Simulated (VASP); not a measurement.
Set up this calculation in VASP 6.6.1, as the native input.

- Task: single point
- Functional: PBE
- Potentials or basis: VASP PAW PBE potentials, release 64 (Mg, F)
- Cutoff: 600 eV
- k mesh: 11 × 11 × 11
- Occupations: fermi-dirac, width 0.08 eV
- Spin: no spin polarisation
- Dipole correction: no
- Further INCAR settings: ALGO = Normal; EDIFF = 1e-06; NBANDS = 15

The structure of MgF2 (fluorite type) lies in POSCAR:

```
MgF2
1.0
    0.0000000000      2.4994111199      2.4994111199
    2.4994111199      0.0000000000      2.4994111199
    2.4994111199      2.4994111199      0.0000000000
Mg F
1 2
Direct
    0.0000000000      0.0000000000      0.0000000000
    0.2500000000      0.2500000000      0.2500000000
    0.7500000000      0.7500000000      0.7500000000
```

One way to write it, as run:

INCAR

```
SYSTEM = MgF2
PREC = Accurate
ENCUT = 600
EDIFF = 1E-6
ISMEAR = -1
SIGMA = 0.08
LREAL = .False.
LASPH = .True.
NELM = 120
ALGO = Normal
ISIF = 2
LWAVE = .False.
LCHARG = .True.
GGA = PE
LELF = .True.
LVHAR = .True.
NBANDS = 15
GGA_COMPAT = .False.
```

KPOINTS

```
Automatic mesh
0
Gamma
  11 11 11
  0 0 0
```

Potentials or basis: VASP PAW PBE potentials, release 64 (Mg, F).

Run with:

```console
$ cat potpaw_PBE.64/Mg/POTCAR potpaw_PBE.64/F/POTCAR > POTCAR
$ mpirun -np 1 vasp_std > vasp.out
```

Results of the run:

```
Pressure               : -1.1 GPa
Band gap on the k mesh : 6.16 eV (least direct gap 6.78 eV)
```

Caveat: an odd mesh through Γ misses points on the zone boundary, where band edges can lie.

Run time: 44 s on 1 thread of Intel Xeon 8259CL (shared host), peak memory 0.17 GiB.
